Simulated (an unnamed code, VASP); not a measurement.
Sn2PW3: VASP beside the unnamed code

```xyz
6
Lattice="2.5808 1.4900 6.4736 -2.5808 1.4900 6.4736 0.0000 -2.9801 6.4736" Properties=species:S:1:pos:R:3 pbc="T T T"
Sn    0.0000    0.0000   13.6694
Sn    0.0000    0.0000    5.7514
P     0.0000    0.0000    9.7104
W     0.0000   -1.4900    3.2368
W     1.2904    0.7450    3.2368
W    -1.2904    0.7450    3.2368
```

Alike in both runs: functional PBE; k mesh 6 × 6 × 6; occupations gaussian, width 0.1 eV; no spin polarisation.

The unnamed code relaxed the structure, and its values are those at the end. VASP's run is a single point on that final structure, the one shown.

|  | VASP | unnamed code |
| --- | --- | --- |
| version | VASP 6.6.1 | unnamed code |
| potentials or method | VASP PAW PBE potentials, release 64 (Sn_d, P, W_sv) | scalar-relativistic, plane waves, PAW |
| plane-wave cutoff (eV) | 520 | 420 |
| valence electrons in the cell | 75 | 75 |

The unnamed code gave:

```
gap on the k mesh at the Fermi level (eV) : none
pressure (GPa)                            : 0.1
rms of the force components (eV/Å)        : 0.009
```

Task: Estimate VASP's values.

Result: gap on the k mesh at the Fermi level (eV): none; pressure (GPa): 0.3; rms of the force components (eV/Å): 0.011.

A gap of «none» marks a metal or a gap that the smearing closes.

Spin-orbit coupling is off throughout.

How long it took:

- unnamed code: 51 s of wall time on 1 thread of an Arm Neoverse V2, started by `dft run input.yaml --threads 1 --pin off --max-ram 2560MiB --backend cpu --events-out ev --progress --plain --runs-dir out`.

Each run was timed once on a host shared with other jobs, which can slow it. The unnamed code's time covers its whole relaxation, of 4 steps. The unnamed code was a development build.
